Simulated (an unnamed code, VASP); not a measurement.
**One calculation of Pd, two programs**

```
Pd
1.0
     0.00000    1.92192    1.92192
     1.92192    0.00000    1.92192
     1.92192    1.92192    0.00000
Pd
1
Direct
  0.00000 0.00000 0.00000
```

Alike in both runs: functional LDA; k mesh 16 × 16 × 16; occupations fermi-dirac, width 0.15 eV; no spin polarisation.

The unnamed code relaxed the structure, and its values are those at the end. VASP's run is a single point on that final structure, the one shown.

|  | VASP | unnamed code |
| --- | --- | --- |
| version | VASP 6.6.1 | unnamed code |
| potentials or method | VASP PAW LDA potentials, release 64 (Pd), cutoff 520 eV | scalar-relativistic, plane waves, PAW |
| valence electrons in the cell | 10 | 18 |

VASP gave:

| Item | Value |
| --- | --- |
| gap on the k mesh at the Fermi level (eV) | none |
| pressure (GPa) | 0.3 |

What did the unnamed code give for the same quantities?

gap on the k mesh at the Fermi level (eV): none; pressure (GPa): 0.0.

LDA's correlation is that of Perdew and Zunger in VASP and of Perdew and Wang (1992) in the unnamed code. A gap of «none» marks a metal or a gap that the smearing closes. VASP's potentials hold 10 valence electrons a cell and the unnamed code's 18, so a difference there can come from the potentials and not from the codes.

Time and hardware:

- unnamed code: 1.8 s of wall time on 4 threads of an Arm Neoverse V2, started by `dft run input.yaml --threads 4 --pin off --max-ram 10240MiB --backend cpu --events-out ev --progress --plain --runs-dir out`.

Each time is that of a single run on a shared host, so it is rough. The unnamed code's time covers its whole relaxation, of 4 steps. The unnamed code was a development build.
